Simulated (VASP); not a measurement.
MgSnSb2: single point with PBE

Crystal: MgSnSb2.

```
Mg Sn Sb
1.0
     4.62861    0.00000    0.00000
    -2.31431    4.00850    0.00000
     0.00000    0.00000    7.52518
Mg Sn Sb
1 1 2
Direct
  0.33333 0.66667 0.97052
  0.66667 0.33333 0.52427
  0.33333 0.66667 0.36355
  0.66667 0.33333 0.89166
```

```json
{"Program": "VASP 6.6.1", "Task": "single point", "Functional": "PBE", "Potentials or basis": "VASP PAW PBE potentials, release 64 (Mg, Sn_d, Sb)", "Cutoff": "600 eV", "k mesh": "6 × 6 × 4", "Occupations": "fermi-dirac, width 0.02 eV", "Spin": "no spin polarisation"}
```

```json
{
  "Pressure": "1.2 GPa",
  "Largest force": "0.188 eV/Å",
  "Band gap on the k mesh": "zero (bands 13 and 14 overlap by 0.21 eV)"
}
```

Forces in eV/Å, atoms in the order of the input:
```
Mg   0.000  0.000  0.012
Sn   0.000  0.000 -0.100
Sb   0.000  0.000 -0.099
Sb   0.000  0.000  0.188
```

Levels at points of the mesh, in eV from the Fermi level:
```tsv
k point	band 11	band 12	band 13	band 14	band 15	band 16
(0.00, 0.00, 0.00)	-1.14	-0.29	0.11	0.11	2.13	2.13
(0.50, 0.00, 0.00)	-2.46	-2.01	-0.53	0.48	2.74	2.91
(0.00, 0.00, 0.50)	-1.28	-0.13	-0.13	-0.10	2.27	2.27
(0.50, 0.00, 0.50)	-2.23	-1.40	-0.87	0.31	1.29	2.86
```

It took 47 s on 1 thread of Intel(R) Xeon(R) 6975P-C (Granite Rapids) (shared host), peak memory 0.35 GiB.

Caveat: spin-orbit coupling is left out, which moves the levels of the heavy elements.
